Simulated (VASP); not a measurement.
# Al in VASP: single point with PBE

Aim: the single point of Al with PBE.

All numbers are computed with VASP 6.6.1; they aren't measurements. Logs are shortened: lines on timing, memory, paths and dates and some standing lists are left out, and cuts for length are marked.

## Step 1: The cell of the first run

The cell holds a slab with vacuum, 4 atoms: a = 2.920 Å, b = 2.920 Å, c = 28.733 Å, α = 90.00°, β = 90.00°, γ = 120.00°.

## Step 2: Single point, PBE

Input file INCAR:

```
SYSTEM = Al
  ALGO = Normal
  DIPOL = 0.5 0.5 0.658
  EDIFF = 1E-6
  ENCUT = 400
  GGA = PE
  GGA_COMPAT = .False.
  IDIPOL = 3
  ISIF = 2
  ISMEAR = 1
  LASPH = .True.
  LCHARG = .True.
  LDIPOL = .True.
  LELF = .True.
  LREAL = .False.
  LVACPOTAV = .True.
  LVHAR = .True.
  LWAVE = .False.
  NBANDS = 14
  NELM = 120
  NELMDL = -8
  PREC = Accurate
  SIGMA = 0.1
```

Input file KPOINTS:

```
k-points
0
Gamma
  15 15 1
  0 0 0
```

Input file POSCAR:

```
Al
1.0
    1.4601738383      2.5290952759      0.0000000000
   -2.9203476767      0.0000000000      0.0000000000
    0.0000000000      0.0000000000     28.7331490841
Al
4
Direct
    0.0000000000      1.0000000000      0.5379558055
    0.6666666667      0.3333333333      0.6183106665
    0.3333333333      0.6666666667      0.6968669252
    0.0000000000      1.0000000000      0.7769768943
```

Potentials or basis: VASP PAW PBE potentials, release 64 (Al).

Launch:

```sh
cat potpaw_PBE.64/Al/POTCAR > POTCAR
mpirun -np 1 vasp_std > vasp.out
```

OUTCAR:

```text
SYSTEM = Al
   EDIFF = 1E-6
   ENCUT = 400
   GGA = PE
   ISIF = 2
   ISMEAR = 1
   LASPH = .True.
   LREAL = .False.
   NELM = 120
   NELMDL = -8
   PREC = Accurate

 ion  position               nearest neighbor table
   1  0.000  0.000  0.538-   2 2.86   2 2.86   2 2.86
   2  0.667  0.333  0.618-   3 2.82   3 2.82   3 2.82   1 2.86   1 2.86   1 2.86
   3  0.333  0.667  0.697-   2 2.82   2 2.82   2 2.82   4 2.85   4 2.85   4 2.85
   4  0.000  0.000  0.777-   3 2.85   3 2.85   3 2.85

  LATTYP: Found a hexagonal cell.
 ALAT       =     2.9203476767
 C/A-ratio  =     9.8389480518

  Lattice vectors:

 A1 = (   1.4601738383,   2.5290952759,   0.0000000000)
 A2 = (  -2.9203476767,   0.0000000000,   0.0000000000)
 A3 = (   0.0000000000,   0.0000000000,  28.7331490841)

Analysis of symmetry for initial positions (statically):
=====================================================================
 Subroutine PRICEL returns:
 Original cell was already a primitive cell.

 Routine SETGRP: Setting up the symmetry group for a
 hexagonal supercell.

 Subroutine GETGRP returns: Found  6 space group operations
 (whereof  6 operations were pure point group operations)
 out of a pool of 24 trial point group operations.

The static configuration has the point symmetry C_3v.

Analysis of symmetry for dynamics (positions and initial velocities):
=====================================================================
 Subroutine PRICEL returns:
 Original cell was already a primitive cell.

 Routine SETGRP: Setting up the symmetry group for a
 hexagonal supercell.

 Subroutine GETGRP returns: Found  6 space group operations
 (whereof  6 operations were pure point group operations)
 out of a pool of 24 trial point group operations.

The dynamic configuration has the point symmetry C_3v.

 Subroutine INISYM returns: Found  6 space group operations
 (whereof  6 operations are pure point group operations),
 and found     1 'primitive' translations

----------------------------------------------------------------------------------------

                                     Primitive cell

  volume of cell :     212.2184

  direct lattice vectors                    reciprocal lattice vectors
     1.460173838  2.529095276  0.000000000     0.000000000  0.395398311  0.000000000
    -2.920347677  0.000000000  0.000000000    -0.342424982  0.197699155  0.000000000
     0.000000000  0.000000000 28.733149084     0.000000000  0.000000000  0.034803007

  length of vectors
     2.920347677  2.920347677 28.733149084     0.395398311  0.395398311  0.034803007

  position of ions in fractional coordinates (direct lattice)
     0.000000000  0.000000000  0.537955805
     0.666666667  0.333333333  0.618310667
     0.333333333  0.666666667  0.696866925
     0.000000000  0.000000000  0.776976894

  ion indices of the primitive-cell ions
   primitive index   ion index
                 1           1
                 2           2
                 3           3
                 4           4

----------------------------------------------------------------------------------------

 KPOINTS: k-points

Automatic generation of k-mesh.
 Grid dimensions read from file:
 generate k-points for:   15   15    1

 Generating k-lattice:

  Cartesian coordinates                     Fractional coordinates (reciprocal lattice)
     0.000000000  0.026359887  0.000000000     0.066666667  0.000000000  0.000000000
    -0.022828332  0.013179944  0.000000000     0.000000000  0.066666667  0.000000000
     0.000000000  0.000000000  0.034803007     0.000000000  0.000000000  1.000000000

  Length of vectors
     0.026359887  0.026359887  0.034803007

  Shift w.r.t. Gamma in fractional coordinates (k-lattice)
     0.000000000  0.000000000  0.000000000

 Subroutine IBZKPT returns following result:
 ===========================================

 Found     27 irreducible k-points:

 Following reciprocal coordinates:
            Coordinates               Weight
  0.000000  0.000000  0.000000      1.000000
  0.066667  0.000000  0.000000      6.000000
  0.133333  0.000000  0.000000      6.000000
  0.200000  0.000000  0.000000      6.000000
  0.266667  0.000000  0.000000      6.000000
  0.333333  0.000000  0.000000      6.000000
[... 16 lines left out ...]
  0.333333  0.200000  0.000000     12.000000
  0.400000  0.200000  0.000000      6.000000
 [... further k-points ...]
   k-points           NKPTS =     27   k-points in BZ     NKDIM =     27   number of bands    NBANDS=     14
   number of dos      NEDOS =    301   number of ions     NIONS =      4
   total plane-waves  NPLWV =  76800
   dimension x,y,z NGX =    20 NGY =   20 NGZ =  192
   dimension x,y,z NGXF=    40 NGYF=   40 NGZF=  384
   ions per type =               4
   NGX,Y,Z   is equivalent  to a cutoff of  11.39, 11.39, 11.11 a.u.
   NGXF,Y,Z  is equivalent  to a cutoff of  22.77, 22.77, 22.22 a.u.
 SYSTEM =  Al
   PREC   = accura    normal or accurate (medium, high low for compatibility)
   ISTART =      0    job   : 0-new  1-cont  2-samecut
   ICHARG =      2    charge: 1-file 2-atom 10-const
   ISPIN  =      1    spin polarized calculation?
   LNONCOLLINEAR =      F non collinear calculations
   LSORBIT =      F    spin-orbit coupling
   LASPH  =      T    aspherical Exc in radial PAW
   ENCUT  =  400.0 eV  29.40 Ry    5.42 a.u.   4.76  4.76 46.86*2*pi/ulx,y,z
   NELM   =    120;   NELMIN=  2; NELMDL= -8     # of ELM steps
   EDIFF  = 0.1E-05   stopping-criterion for ELM
   LREAL  =      F    real-space projection
   EDIFFG = 0.1E-04   stopping-criterion for IOM
   NSW    =      0    number of steps for IOM
   IBRION =     -1    ionic relax: 0-MD 1-quasi-New 2-CG
   NFREE  =      0    steps in history (QN), initial steepest desc. (CG)
   ISIF   =      2    stress and relaxation
   ISYM   =      2    0-nonsym 1-usesym 2-fastsym
   POTIM  = 0.5000    time-step for ionic-motion
   TEBEG  =    0.0;   TEEND  =   0.0 temperature during run
   PSTRESS=    0.0 pullay stress
   NELECT =      12.0000    total number of electrons
   NUPDOWN=      -1.0000    fix difference up-down
   EMIN   =  10.00;   EMAX   =-10.00  energy-range for DOS
   EFERMI =   0.00;   METHOD = LEGACY
   ISMEAR =     1;   SIGMA  =   0.10  broadening in eV -4-tet -1-fermi 0-gaus
   EFERMI_NEDOS =   21; number of points for ismear=-14 and -15
   IALGO  =     38    algorithm
   IMIX   =      4    mixing-type and parameters
     AMIX     =   0.40;   BMIX     =  1.00
     AMIX_MAG =   1.60;   BMIX_MAG =  1.00
  volume/ion in A,a.u.               =      53.05       358.03
  Fermi-wavevector in a.u.,A,eV,Ry     =   0.628359  1.187426  5.372051  0.394835
  Thomas-Fermi vector in A             =   1.690276
   LORBIT       =      0    0 simple, 1 ext, 2 COOP (PROOUT), +10 PAW based schemes
   GGA     = PE    functional components
   LHFCALC =     F    Hartree Fock is set to
   AEXX    =    0.0000 exact exchange contribution
   IVDW    =     0    specifies the selected vdW correction
   LEPSILON=     F    determine dielectric tensor
   LRPA    =     F    only Hartree local field effects (RPA)
 non-spin polarized calculation
 Methfessel and Paxton  Order N= 1 SIGMA  =   0.10
  energy-cutoff  :      400.00
  volume of cell :      212.22
 maximum number of plane-waves:      3878
 NGX is ok and might be reduce to    20

 dipolmoment           0.000000      0.000000     -0.004304 electrons x Angstroem

 number of electron      12.0000000 magnetization

 dipolmoment           0.000000      0.000000      0.000124 electrons x Angstroem

 Free energy of the ion-electron system (eV)
  ---------------------------------------------------
  ext. energy  EPLUGINS =         0.00000000
  ---------------------------------------------------
  free energy    TOTEN  =       -14.15534364 eV

  energy without entropy =      -14.15280689  energy(sigma->0) =      -14.15449806

 E-fermi :  -0.1919     XC(G=0):  -3.8844

 val. band max:       -0.2207503242   @ k =   0.3333   0.0667   0.0000
 cond. band min:      -0.1547109313   @ k =   0.2667   0.2000   0.0000
 fundamental gap:      0.0660393929
 Fermi energy:        -0.1918639297

 k-point     1 :       0.0000    0.0000    0.0000
  band No.  band energies     occupation
      1     -10.8358      2.00000
      2      -9.6935      2.00000
      3      -8.0472      2.00000
      4      -5.7073      2.00000
      5      -3.3098      2.00000
      6      -0.3250      2.06790
      7       2.1530      0.00000
      8       3.4109      0.00000
      9       3.7418      0.00000
     10       4.3915      0.00000
     11       4.5523      0.00000
     12       5.9126      0.00000
     13       5.9822      0.00000
     14       7.8725      0.00000

 k-point     2 :       0.0667    0.0000    0.0000
  band No.  band energies     occupation
      1     -10.7332      2.00000
      2      -9.5914      2.00000
      3      -7.9459      2.00000
      4      -5.6062      2.00000
      5      -3.2136      2.00000
      6      -0.2291      1.58463
      7       2.2490      0.00000
      8       3.5120      0.00000
      9       3.8450      0.00000
     10       4.4912      0.00000
     11       4.6535      0.00000
     12       6.0101      0.00000
     13       6.0749      0.00000
     14       7.8970      0.00000
[... 343 lines left out ...]
      1      -5.8918      2.00000
      2      -4.7823      2.00000
      3      -3.2157      2.00000
      4      -2.9628      2.00000
      5      -1.8698      2.00000
      6      -0.8507      2.00000
      7      -0.2349      1.65928
      8      -0.0243     -0.03925
      9       1.0865     -0.00000
     10       1.5190     -0.00000
     11       2.1865      0.00000
     12       2.8131      0.00000
     13       4.2801      0.00000
     14       4.5404      0.00000

 k-point    24 :       0.4000    0.2000    0.0000
  band No.  band energies     occupation
      1      -4.5233      2.00000
      2      -4.5005      2.00000
      3      -3.4474      2.00000
      4      -3.4142      2.00000
      5      -2.0378      2.00000
      6      -1.5145      2.00000
      7      -0.2704      1.97259
      8       0.2266     -0.00000
      9       0.8420     -0.00000
     10       1.2631     -0.00000
     11       2.5092      0.00000
     12       2.7715      0.00000
     13       3.0553      0.00000
     14       4.8131      0.00000

 [... further k-points ...]

------------------------ aborting loop because EDIFF is reached ----------------------------------------

  FORCE on cell =-STRESS in cart. coord.  units (eV):
  Direction    XX          YY          ZZ          XY          YZ          ZX
  --------------------------------------------------------------------------------------
  -------------------------------------------------------------------------------------
  Total       -2.1235537     -2.1235537     -0.1173911      0.0000000     -0.0000000      0.0000000
  in kB      -16.0321167    -16.0321167     -0.8862630      0.0000000     -0.0000000      0.0000000
  external PRESSURE =     -10.9834988 kB  Pullay stress =       0.0000000 kB

 VOLUME and BASIS-vectors are now :
 -----------------------------------------------------------------------------
  energy-cutoff  :      400.00
  volume of cell :      212.22
      direct lattice vectors                 reciprocal lattice vectors
     1.460173838  2.529095276  0.000000000     0.000000000  0.395398311  0.000000000
    -2.920347677  0.000000000  0.000000000    -0.342424982  0.197699155  0.000000000
     0.000000000  0.000000000 28.733149084     0.000000000  0.000000000  0.034803007

 POSITION                                       TOTAL-FORCE (eV/Angst)
 -----------------------------------------------------------------------------------
      0.00000      0.00000     15.45716        -0.000000     -0.000000      0.039215
      0.00000      1.68606     17.76601        -0.000000     -0.000000     -0.051298
     -1.46017      0.84303     20.02318         0.000000      0.000000      0.031620
      0.00000      0.00000     22.32499        -0.000000     -0.000000     -0.019536
 -----------------------------------------------------------------------------------
    total drift:                                0.000000      0.000000     -0.000010

  FREE ENERGIE OF THE ION-ELECTRON SYSTEM (eV)
  ---------------------------------------------------
  free  energy   TOTEN  =       -14.1553436425 eV

  energy  without entropy=      -14.1528068920  energy(sigma->0) =      -14.15449806

 vacuum level on the upper side and lower side of the slab         3.784         3.781
```

Wall time 2.2 min (1 thread of Intel Xeon 8481C, shared host); peak memory 0.26 GiB.

Results:

```yaml
Free_energy: -14.1553 eV
Largest_force: 0.051 eV/Å
Band_gap_on_the_k_mesh: zero (bands 6 and 7 overlap by 1.91 eV)
```

Forces on the atoms (eV/Å):
```
Al   0.000  0.000  0.039
Al   0.000  0.000 -0.051
Al   0.000  0.000  0.032
Al   0.000  0.000 -0.020
```

The gap in the log of VASP goes by the Fermi energy; the results here count the filled bands.